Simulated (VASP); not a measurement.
Here is a VASP 6.6.1 calculation.

File POSCAR:

```
YN
1.0
    0.0000000000      2.5018658076      2.5018658076
    2.5018658076      0.0000000000      2.5018658076
    2.5018658076      2.5018658076      0.0000000000
Y N
1 1
Direct
    0.0000000000      0.0000000000      0.0000000000
    0.5000000000      0.5000000000      0.5000000000
```

The input INCAR.step1:

```
SYSTEM = YN
ALGO = Normal
EDIFF = 1E-6
ENCUT = 520
GGA = PE
GGA_COMPAT = .FALSE.
ISIF = 2
ISMEAR = 0
ISPIN = 2
IVDW = 12
LASPH = .TRUE.
LCHARG = .TRUE.
LMAXMIX = 4
LORBIT = 11
LREAL = .FALSE.
LWAVE = .FALSE.
MAGMOM = 0.5 0
NBANDS = 19
NEDOS = 2001
NELM = 200
PREC = Accurate
SIGMA = 0.05
```

Contents of KPOINTS.step1:

```
k-points
0
G
  9 9 9
  0 0 0
```

INCAR.step2

```
SYSTEM = YN
ALGO = Normal
EDIFF = 1E-6
ENCUT = 520
GGA = PE
GGA_COMPAT = .FALSE.
ICHARG = 11
ISIF = 2
ISMEAR = -5
ISPIN = 2
IVDW = 12
LASPH = .TRUE.
LCHARG = .FALSE.
LMAXMIX = 4
LORBIT = 11
LREAL = .FALSE.
LWAVE = .FALSE.
MAGMOM = 0.5 0
NEDOS = 1001
NELM = 200
PREC = Accurate
SIGMA = 0.05
```

The input KPOINTS.step2:

```
k-points
0
G
  14 14 14
  0 0 0
```

Potentials or basis: VASP PAW PBE potentials, release 64 (Y_sv, N).

Command:

```console
$ cat potpaw_PBE.64/Y_sv/POTCAR potpaw_PBE.64/N/POTCAR > POTCAR
$ cp INCAR.step1 INCAR
$ cp KPOINTS.step1 KPOINTS
$ mpirun -np 1 vasp_std > vasp.out
$ cp INCAR.step2 INCAR
$ cp KPOINTS.step2 KPOINTS
$ mpirun -np 1 vasp_std > vasp.out
```

(1) Predict the dispersion energy per atom.

(2) Predict the net moment.

Results:

(1) -0.301 eV.

(2) 0.00 μB per cell.

Time and hardware: the VASP run behind this (2 atoms in its input) needed 87 s of wall time on one MPI rank of Intel Xeon Platinum 8259CL (Skylake/Cascade Lake). The host was shared, so the time is rough.
